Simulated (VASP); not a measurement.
NaH, 2 atoms in the cell. Symmetry: Immm, No. 71, orthorhombic system. Conventional cell: a = 3.263 Å, b = 3.517 Å, c = 4.962 Å, α = 90.00°, β = 90.00°, γ = 90.00°. Na (site symmetry mmm) has 6 H at 2.40 to 2.48 Å and 2 Na at 3.26 Å within 3.3 Å. H (site symmetry mmm) has 6 Na at 2.40 to 2.48 Å and 2 H at 3.26 Å within 3.3 Å.  This cell differs from its parent crystal: engineering shear strain xy -0.0750, normal strain along z +0.0350.

```yaml
Program: VASP 6.6.1
Task: single point
Functional: r2SCAN
Potentials_or_basis: VASP PAW PBE potentials, release 64 (Na_pv, H)
Cutoff: 520 eV
k_mesh: 8 × 8 × 8
Occupations: fermi-dirac, width 0.2 eV
Spin: no spin polarisation
Dipole_correction: no
Further_INCAR_settings: ALGO = Normal; EDIFF = 1e-06; NBANDS = 11
```

Potentials or basis: VASP PAW PBE potentials, release 64 (Na_pv, H).

The run is started by

```sh
$ cat potpaw_PBE.64/Na_pv/POTCAR potpaw_PBE.64/H/POTCAR > POTCAR
$ cp INCAR.step1 INCAR
$ mpirun -np 1 vasp_std > vasp.out
$ cp INCAR.step2 INCAR
$ mpirun -np 1 vasp_std > vasp.out
```

Hardware: 1 thread of AMD EPYC 7R13 Processor (Zen 3), with other jobs on the host.

Estimate the wall time of this run.

Wall time 100 s on 1 thread of AMD EPYC 7R13 Processor (Zen 3), on a shared host, peak memory 0.13 GiB. Counts: k points 95.
